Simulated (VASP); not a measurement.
Write the native input for VASP 6.6.1 that does the following.

```
Task                   : single point
Functional             : PBEsol
Potentials or basis    : VASP PAW PBE potentials, release 64 (Al, Ru_pv)
Cutoff                 : 520 eV
k mesh                 : 18 × 18 × 18
Occupations            : gaussian, width 0.1 eV
Spin                   : no spin polarisation
Dipole correction      : no
Further INCAR settings : ALGO = Fast; EDIFF = 1e-06; NBANDS = 17
```

The structure of Al2Ru lies in POSCAR:

```
Al2Ru
1.0
   -1.6065745871      1.6065745871      4.3717989530
    1.6065745871     -1.6065745871      4.3717989530
    1.6065745871      1.6065745871     -4.3717989530
Al Ru
2 1
Direct
    0.6564653004      0.6564653004      0.0000000000
    0.3435346996      0.3435346996      0.0000000000
    0.0000000000      0.0000000000      0.0000000000
```

The input as run:

INCAR

```
SYSTEM = Al2Ru
  ALGO = Fast
  EDIFF = 1E-6
  ENCUT = 520
  GGA = PS
  ISIF = 2
  ISMEAR = 0
  LASPH = .TRUE.
  LCHARG = .TRUE.
  LELF = .TRUE.
  LREAL = .FALSE.
  LVHAR = .TRUE.
  LWAVE = .FALSE.
  NBANDS = 17
  NELM = 100
  PREC = Accurate
  SIGMA = 0.1
```

KPOINTS

```
k-points
0
G
  18 18 18
  0 0 0
```

Potentials or basis: VASP PAW PBE potentials, release 64 (Al, Ru_pv).

The run is started by

```sh
$ cat potpaw_PBE.64/Al/POTCAR potpaw_PBE.64/Ru_pv/POTCAR > POTCAR
$ mpirun -np 1 vasp_std > vasp.out
```

It gave:

The pressure is -13.7 GPa and the band gap on the k mesh is zero (bands 10 and 11 overlap by 0.22 eV).

Caveat: the cell stands under tension; the PAW data sets were made with another functional, which shifts forces and pressure a little.

Wall time 8.4 min on 1 thread of AMD EPYC 9R45 96-Core Processor (Zen 5), with other jobs on the host, peak memory 0.49 GiB.
